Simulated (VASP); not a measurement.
A run of VASP 6.6.1 is set up as follows.

The input INCAR:

```
SYSTEM = AcN
PREC = Accurate
ENCUT = 600
EDIFF = 1E-6
ISMEAR = 0
SIGMA = 0.05
LREAL = .False.
LASPH = .True.
NELM = 100
ALGO = Normal
ISIF = 4
LWAVE = .False.
LCHARG = .False.
IBRION = 2
NSW = 60
EDIFFG = -0.01
```

The input KPOINTS:

```
Automatic mesh
0
Gamma
  10 10 6
  0 0 0
```

The input POSCAR:

```
AcN
1.0
    3.7273006736      0.0000000000      0.0000000000
   -1.8636503368      3.2279370708      0.0000000000
    0.0000000000      0.0000000000      6.5357917179
Ac N
2 2
Direct
    0.0000000000      0.0000000000      0.0000000000
    0.0000000000      0.0000000000      0.5000000000
    0.3333333333      0.6666666667      0.2500000000
    0.6666666667      0.3333333333      0.7500000000
```

Potentials or basis: VASP PAW LDA potentials, release 64 (Ac, N).

Run with:

```sh
$ cat potpaw_LDA.64/Ac/POTCAR potpaw_LDA.64/N/POTCAR > POTCAR
$ mpirun -np 1 vasp_std > vasp.out
```

**Question.** Estimate the band gap on the k mesh.

**Answer.** Zero (bands 16 and 17 overlap by 0.23 eV).

Final structure:
```
Ac N
1.0
     3.72730    0.00000    0.00000
    -1.86365    3.22794    0.00000
     0.00000    0.00000    6.53579
Ac N
2 2
Direct
  0.00000 0.00000 0.00000
  0.00000 0.00000 0.50000
  0.33333 0.66667 0.25000
  0.66667 0.33333 0.75000
```

Caveat: spin-orbit coupling is left out, which moves the levels of the heavy elements.

The LDA cell relaxation behind this (4 atoms in its input) took 1.7 min of wall time on one MPI rank of Intel Xeon Platinum 8488C (Sapphire Rapids). The host was shared, so the time is rough.
